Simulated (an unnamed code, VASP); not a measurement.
Ta2N: VASP beside the unnamed code

```
Ta N
1.0
     5.16097    0.00000    0.00000
    -2.58049    4.46953    0.00000
     0.00000    0.00000    5.01285
Ta N
6 3
Direct
  0.67888 0.67888 0.75260
  0.00000 0.32112 0.75260
  0.32112 0.00000 0.75260
  0.32112 0.32112 0.24740
  0.00000 0.67888 0.24740
  0.67888 0.00000 0.24740
  0.66667 0.33333 0.50000
  0.33333 0.66667 0.50000
  0.00000 0.00000 0.00000
```

Alike in both runs: task single point; functional LDA; k mesh 9 × 9 × 8; occupations gaussian, width 0.15 eV; no spin polarisation.

|  | VASP | unnamed code |
| --- | --- | --- |
| version | VASP 6.6.1 | unnamed code |
| potentials or method | VASP PAW LDA potentials, release 64 (Ta_pv, N), cutoff 520 eV | scalar-relativistic, plane waves, PAW |
| valence electrons in the cell | 81 | 93 |

The unnamed code gave:

```
gap on the k mesh at the Fermi level (eV)                     : none
pressure (GPa)                                                : 1.7
traceless stress, the component that is largest in VASP (GPa) : -8.11
rms of the force components (eV/Å)                            : 0.946
```

Q: Which values does VASP return?

A: gap on the k mesh at the Fermi level (eV): none; pressure (GPa): 3.3; traceless stress, the component that is largest in VASP (GPa): -8.08; rms of the force components (eV/Å): 0.956.

LDA's correlation is that of Perdew and Zunger in VASP and of Perdew and Wang (1992) in the unnamed code. Atom by atom the forces differ by 0.011 eV/Å (rms over components). A gap of «none» marks a metal or a gap that the smearing closes. VASP's potentials hold 81 valence electrons a cell and the unnamed code's 93, so a difference there can come from the potentials and not from the codes.

Spin-orbit coupling is off throughout.

Time and hardware:

- unnamed code: 9.8 s of wall time on 4 threads of an AMD EPYC 7R43 (Zen 3), started by `dft run input.yaml --threads 4 --pin off --max-ram 8192MiB --backend cpu --events-out ev --progress --plain --runs-dir out`.

Each run was timed once on a shared host, so it is rough. A run may also have computed things that aren't shown. The unnamed code was a development build. These times show the scale of the cost.
